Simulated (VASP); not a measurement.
Here is a VASP 6.6.1 calculation.

Contents of INCAR:

```
SYSTEM = ScHCl2
  PREC = Accurate
  ENCUT = 500
  EDIFF = 1E-6
  ISMEAR = 0
  SIGMA = 0.02
  LREAL = .False.
  LASPH = .True.
  NELM = 120
  ALGO = Normal
  ISIF = 2
  LWAVE = .False.
  LCHARG = .False.
  GGA = PE
  NBANDS = 21
  GGA_COMPAT = .False.
```

Contents of KPOINTS:

```
Automatic mesh
0
Gamma
  6 6 8
  0 0 0
```

Contents of POSCAR:

```
ScHCl2
1.0
    4.9747056248      0.0000000034      0.0000000000
   -2.4873528153      4.3082214458      0.0000000000
    0.0000000000      0.0000000000      3.4700634077
Sc H Cl
1 1 2
Direct
    0.0000000000      0.0000000000      0.5000000000
    0.0000000000      0.0000000000      0.0000000000
    0.3333333333      0.6666666667      0.0000000000
    0.6666666667      0.3333333333      0.0000000000
```

Potentials or basis: VASP PAW PBE potentials, release 64 (Sc_sv, H, Cl).

The run is started by

```console
$ cat potpaw_PBE.64/Sc_sv/POTCAR potpaw_PBE.64/H/POTCAR potpaw_PBE.64/Cl/POTCAR > POTCAR
$ mpirun -np 1 vasp_std > vasp.out
```

Q: Estimate the pressure.

A: 0.0 GPa.

Q: Estimate the band gap on the k mesh.

A: 0.83 eV (least direct gap 1.20 eV).

Stress tensor (GPa, compression positive):
```
-0.08  0.00  0.00
 0.00 -0.08  0.00
 0.00  0.00  0.13
```

A k mesh can miss the band edges.

Time and hardware: the PBE single point behind this (4 atoms in its input) took 46 s (wall time) on one MPI rank of Intel Xeon (Emerald Rapids). The host was shared, so the time is rough.
